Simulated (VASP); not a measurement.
# C (Fd-3m) in VASP: notebook

The runs below take C through single point, relaxation of cell and atoms, with PBE.

All numbers are computed with VASP 6.6.1; they aren't measurements. Logs are shortened: lines on timing, memory, paths and dates and some standing lists are left out, and cuts for length are marked.

## Step 1: The cell of the first run

The structure is cubic, space group Fd-3m (No. 227). Conventional cell: a = 3.642 Å, b = 3.642 Å, c = 3.642 Å, α = 90.00°, β = 90.00°, γ = 90.00°. Within 2.1 Å of C (site symmetry -43m) lie 4 C at 1.58 Å.

## Step 2: Single point, PBE (volume scaled by 1.06)

Input file INCAR:

```
PREC = Accurate
ENCUT = 520
EDIFF = 1E-7
ISMEAR = -1
SIGMA = 0.05
LREAL = False
LASPH = True
NELM = 80
ALGO = Normal
ISIF = 2
LWAVE = False
LCHARG = False
GGA = PE
NBANDS = 11
```

Input file KPOINTS:

```
Automatic mesh
0
Gamma
  13 13 13
```

Input file POSCAR:

```
C
1.0
    0.0000000000      1.8208078262      1.8208078262
    1.8208078262      0.0000000000      1.8208078262
    1.8208078262      1.8208078262      0.0000000000
C
2
Direct
    0.0000000000      0.0000000000      0.0000000000
    0.2500000000      0.2500000000      0.2500000000
```

Potentials or basis: VASP PAW PBE potentials, release 64 (C).

The run is started by

```bash
cat potpaw_PBE.64/C/POTCAR > POTCAR
mpirun -np 1 vasp_std > vasp.out
```

OUTCAR:

```text
PREC = Accurate
   ENCUT = 520
   EDIFF = 1E-7
   ISMEAR = -1
   LREAL = False
   LASPH = True
   NELM = 80
   ISIF = 2
   GGA = PE

 ion  position               nearest neighbor table
   1  0.000  0.000  0.000-   2 1.58   2 1.58   2 1.58   2 1.58
   2  0.250  0.250  0.250-   1 1.58   1 1.58   1 1.58   1 1.58

  LATTYP: Found a face centered cubic cell.
 ALAT       =     3.6416156524

  Lattice vectors:

 A1 = (   0.0000000000,   1.8208078262,   1.8208078262)
 A2 = (   1.8208078262,   0.0000000000,   1.8208078262)
 A3 = (   1.8208078262,   1.8208078262,   0.0000000000)

Analysis of symmetry for initial positions (statically):
=====================================================================
 Subroutine PRICEL returns:
 Original cell was already a primitive cell.

 Routine SETGRP: Setting up the symmetry group for a
 face centered cubic supercell.

 Subroutine GETGRP returns: Found 48 space group operations
 (whereof 24 operations were pure point group operations)
 out of a pool of 48 trial point group operations.

The static configuration has the point symmetry T_d .
 The point group associated with its full space group is O_h .

Analysis of symmetry for dynamics (positions and initial velocities):
=====================================================================
 Subroutine PRICEL returns:
 Original cell was already a primitive cell.

 Routine SETGRP: Setting up the symmetry group for a
 face centered cubic supercell.

 Subroutine GETGRP returns: Found 48 space group operations
 (whereof 24 operations were pure point group operations)
 out of a pool of 48 trial point group operations.

The dynamic configuration has the point symmetry T_d .
 The point group associated with its full space group is O_h .

 Subroutine INISYM returns: Found 48 space group operations
 (whereof 24 operations are pure point group operations),
 and found     1 'primitive' translations

----------------------------------------------------------------------------------------

                                     Primitive cell

  volume of cell :      12.0732

  direct lattice vectors                    reciprocal lattice vectors
     0.000000000  1.820807826  1.820807826    -0.274603389  0.274603389  0.274603389
     1.820807826  0.000000000  1.820807826     0.274603389 -0.274603389  0.274603389
     1.820807826  1.820807826  0.000000000     0.274603389  0.274603389 -0.274603389

  length of vectors
     2.575011122  2.575011122  2.575011122     0.475627022  0.475627022  0.475627022

  position of ions in fractional coordinates (direct lattice)
     0.000000000  0.000000000  0.000000000
     0.250000000  0.250000000  0.250000000

  ion indices of the primitive-cell ions
   primitive index   ion index
                 1           1
                 2           2

----------------------------------------------------------------------------------------

 KPOINTS: Automatic mesh

Automatic generation of k-mesh.
 Grid dimensions read from file:
 generate k-points for:   13   13   13

 Generating k-lattice:

  Cartesian coordinates                     Fractional coordinates (reciprocal lattice)
    -0.021123338  0.021123338  0.021123338     0.076923077  0.000000000  0.000000000
     0.021123338 -0.021123338  0.021123338     0.000000000  0.076923077  0.000000000
     0.021123338  0.021123338 -0.021123338     0.000000000  0.000000000  0.076923077

  Length of vectors
     0.036586694  0.036586694  0.036586694

  Shift w.r.t. Gamma in fractional coordinates (k-lattice)
     0.000000000  0.000000000  0.000000000

 Subroutine IBZKPT returns following result:
 ===========================================

 Found     84 irreducible k-points:

 Following reciprocal coordinates:
            Coordinates               Weight
  0.000000  0.000000  0.000000      1.000000
  0.076923  0.000000  0.000000      8.000000
  0.153846  0.000000  0.000000      8.000000
  0.230769  0.000000  0.000000      8.000000
  0.307692  0.000000  0.000000      8.000000
  0.384615  0.000000  0.000000      8.000000
[... 16 lines left out ...]
  0.384615  0.153846  0.000000     24.000000
  0.461538  0.153846  0.000000     24.000000
 [... further k-points ...]
   k-points           NKPTS =     84   k-points in BZ     NKDIM =     84   number of bands    NBANDS=     11
   number of dos      NEDOS =    301   number of ions     NIONS =      2
   total plane-waves  NPLWV =   8000
   dimension x,y,z NGX =    20 NGY =   20 NGZ =   20
   dimension x,y,z NGXF=    40 NGYF=   40 NGZF=   40
   ions per type =               2
   NGX,Y,Z   is equivalent  to a cutoff of  12.91, 12.91, 12.91 a.u.
   NGXF,Y,Z  is equivalent  to a cutoff of  25.82, 25.82, 25.82 a.u.
 SYSTEM =  unknown system
   PREC   = accura    normal or accurate (medium, high low for compatibility)
   ISTART =      0    job   : 0-new  1-cont  2-samecut
   ICHARG =      2    charge: 1-file 2-atom 10-const
   ISPIN  =      1    spin polarized calculation?
   LNONCOLLINEAR =      F non collinear calculations
   LSORBIT =      F    spin-orbit coupling
   LASPH  =      T    aspherical Exc in radial PAW
   ENCUT  =  520.0 eV  38.22 Ry    6.18 a.u.   4.79  4.79  4.79*2*pi/ulx,y,z
   NELM   =     80;   NELMIN=  2; NELMDL= -5     # of ELM steps
   EDIFF  = 0.1E-06   stopping-criterion for ELM
   LREAL  =      F    real-space projection
   EDIFFG = 0.1E-05   stopping-criterion for IOM
   NSW    =      0    number of steps for IOM
   IBRION =     -1    ionic relax: 0-MD 1-quasi-New 2-CG
   NFREE  =      0    steps in history (QN), initial steepest desc. (CG)
   ISIF   =      2    stress and relaxation
   ISYM   =      2    0-nonsym 1-usesym 2-fastsym
   POTIM  = 0.5000    time-step for ionic-motion
   TEBEG  =    0.0;   TEEND  =   0.0 temperature during run
   PSTRESS=    0.0 pullay stress
   NELECT =       8.0000    total number of electrons
   NUPDOWN=      -1.0000    fix difference up-down
   EMIN   =  10.00;   EMAX   =-10.00  energy-range for DOS
   EFERMI =   0.00;   METHOD = LEGACY
   ISMEAR =    -1;   SIGMA  =   0.05  broadening in eV -4-tet -1-fermi 0-gaus
   EFERMI_NEDOS =   21; number of points for ismear=-14 and -15
   IALGO  =     38    algorithm
   IMIX   =      4    mixing-type and parameters
     AMIX     =   0.40;   BMIX     =  1.00
     AMIX_MAG =   1.60;   BMIX_MAG =  1.00
  volume/ion in A,a.u.               =       6.04        40.74
  Fermi-wavevector in a.u.,A,eV,Ry     =   1.427241  2.697095 27.715306  2.037018
  Thomas-Fermi vector in A             =   2.547432
   LORBIT       =      0    0 simple, 1 ext, 2 COOP (PROOUT), +10 PAW based schemes
   GGA     = PE    functional components
   LHFCALC =     F    Hartree Fock is set to
   AEXX    =    0.0000 exact exchange contribution
   IVDW    =     0    specifies the selected vdW correction
   LEPSILON=     F    determine dielectric tensor
   LRPA    =     F    only Hartree local field effects (RPA)
 non-spin polarized calculation
  energy-cutoff  :      520.00
  volume of cell :       12.07
 maximum number of plane-waves:       334
   NGX =  9   NGY =  9   NGZ =  9

 number of electron       8.0000002 magnetization

 Free energy of the ion-electron system (eV)
  ---------------------------------------------------
  ext. energy  EPLUGINS =         0.00000000
  ---------------------------------------------------
  free energy    TOTEN  =       -18.13858499 eV

  energy without entropy =      -18.13858499  energy(sigma->0) =      -18.13858499

 E-fermi :   9.8980     XC(G=0): -12.9401

 val. band max:        8.8488881986   @ k =   0.0000   0.0000   0.0000
 cond. band min:      12.8577006824   @ k =   0.3846   0.3846   0.0000
 fundamental gap:      4.0088124839
 Fermi energy:         9.8979674735

 k-point     1 :       0.0000    0.0000    0.0000
  band No.  band energies     occupation
      1     -11.8087      2.00000
      2       8.8489      2.00000
      3       8.8489      2.00000
      4       8.8489      2.00000
      5      14.2678      0.00000
      6      14.2678      0.00000
      7      14.2678      0.00000
      8      20.7822      0.00000
      9      27.3667      0.00000
     10      34.7118      0.00000
     11      34.7118      0.00000

 k-point     2 :       0.0769    0.0000    0.0000
  band No.  band energies     occupation
      1     -11.6517      2.00000
      2       7.8348      2.00000
      3       8.5892      2.00000
      4       8.5892      2.00000
      5      14.6081      0.00000
      6      14.6081      0.00000
      7      14.8333      0.00000
      8      20.9599      0.00000
      9      27.6367      0.00000
     10      32.8537      0.00000
     11      32.8537      0.00000

 k-point     3 :       0.1538    0.0000    0.0000
  band No.  band energies     occupation
      1     -11.1826      2.00000
      2       5.6652      2.00000
      3       7.9997      2.00000
      4       7.9997      2.00000
      5      15.3851      0.00000
      6      15.3851      0.00000
      7      15.7182      0.00000
      8      21.4870      0.00000
      9      28.2421      0.00000
     10      31.3394      0.00000
     11      31.3394      0.00000

 k-point     4 :       0.2308    0.0000    0.0000
  band No.  band energies     occupation
      1     -10.4078      2.00000
      2       3.1747      2.00000
      3       7.3569      2.00000
      4       7.3569      2.00000
      5      16.1823      0.00000
      6      16.1823      0.00000
      7      16.3152      0.00000
      8      22.2649      0.00000
      9      28.7037      0.00000
     10      30.7400      0.00000
     11      30.7400      0.00000

 k-point     5 :       0.3077    0.0000    0.0000
  band No.  band energies     occupation
      1      -9.3428      2.00000
      2       0.6862      2.00000
      3       6.8114      2.00000
      4       6.8114      2.00000
      5      16.6349      0.00000
      6      16.7249      0.00000
      7      16.7249      0.00000
      8      23.0710      0.00000
      9      28.8894      0.00000
     10      31.1486      0.00000
     11      31.1486      0.00000
[... 211 lines left out ...]
 k-point    21 :       0.2308    0.1538    0.0000
  band No.  band energies     occupation
      1     -10.4055      2.00000
      2       4.8187      2.00000
      3       6.0080      2.00000
      4       6.6059      2.00000
      5      13.8829      0.00000
      6      18.0379      0.00000
      7      18.1228      0.00000
      8      20.4169      0.00000
      9      27.9015      0.00000
     10      29.2802      0.00000
     11      35.1172      0.00000

 k-point    22 :       0.3077    0.1538    0.0000
  band No.  band energies     occupation
      1      -9.5374      2.00000
      2       2.5391      2.00000
      3       5.5012      2.00000
      4       5.9935      2.00000
      5      14.5920      0.00000
      6      18.5785      0.00000
      7      18.8305      0.00000
      8      20.3862      0.00000
      9      28.5029      0.00000
     10      29.5938      0.00000
     11      34.7461      0.00000

 k-point    23 :       0.3846    0.1538    0.0000
  band No.  band energies     occupation
      1      -8.3917      2.00000
      2       0.2318      2.00000
      3       5.2185      2.00000
      4       5.2693      2.00000
      5      15.2550      0.00000
      6      18.8540      0.00000
      7      19.1055      0.00000
      8      20.9882      0.00000
      9      29.2916      0.00000
     10      29.7676      0.00000
     11      35.0311      0.00000

 k-point    24 :       0.4615    0.1538    0.0000
  band No.  band energies     occupation
      1      -7.0386      2.00000
      2      -1.8937      2.00000
      3       4.6136      2.00000
      4       5.1781      2.00000
      5      15.6789      0.00000
      6      18.9724      0.00000
      7      19.0093      0.00000
      8      22.1808      0.00000
      9      28.7134      0.00000
     10      31.0396      0.00000
     11      35.0456      0.00000

 [... further k-points ...]
[... 5 lines left out ...]
  --------------------------------------------------------------------------------------
  -------------------------------------------------------------------------------------
  Total       -1.6712115     -1.6712115     -1.6712115      0.0000000     -0.0000000     -0.0000000
  in kB     -221.7786121   -221.7786121   -221.7786121      0.0000000     -0.0000000     -0.0000000
  external PRESSURE =    -221.7786121 kB  Pullay stress =       0.0000000 kB

 VOLUME and BASIS-vectors are now :
 -----------------------------------------------------------------------------
  energy-cutoff  :      520.00
  volume of cell :       12.07
      direct lattice vectors                 reciprocal lattice vectors
     0.000000000  1.820807826  1.820807826    -0.274603389  0.274603389  0.274603389
     1.820807826  0.000000000  1.820807826     0.274603389 -0.274603389  0.274603389
     1.820807826  1.820807826  0.000000000     0.274603389  0.274603389 -0.274603389

 POSITION                                       TOTAL-FORCE (eV/Angst)
 -----------------------------------------------------------------------------------
      0.00000      0.00000      0.00000        -0.000000     -0.000000     -0.000000
      0.91040      0.91040      0.91040         0.000000      0.000000      0.000000
 -----------------------------------------------------------------------------------
    total drift:                                0.000000      0.000000      0.000000

  FREE ENERGIE OF THE ION-ELECTRON SYSTEM (eV)
  ---------------------------------------------------
  free  energy   TOTEN  =       -18.1385849935 eV

  energy  without entropy=      -18.1385849935  energy(sigma->0) =      -18.13858499
```

Run time: 6.8 s. Hardware: 1 thread of Intel Xeon 6975P-C, shared host; peak memory 0.12 GiB.

Results:

```
Free energy            : -18.1386 eV
Pressure               : -22.2 GPa
Band gap on the k mesh : 4.01 eV, indirect (least direct gap 5.42 eV)
```

(Continued in part 2 of 2.)
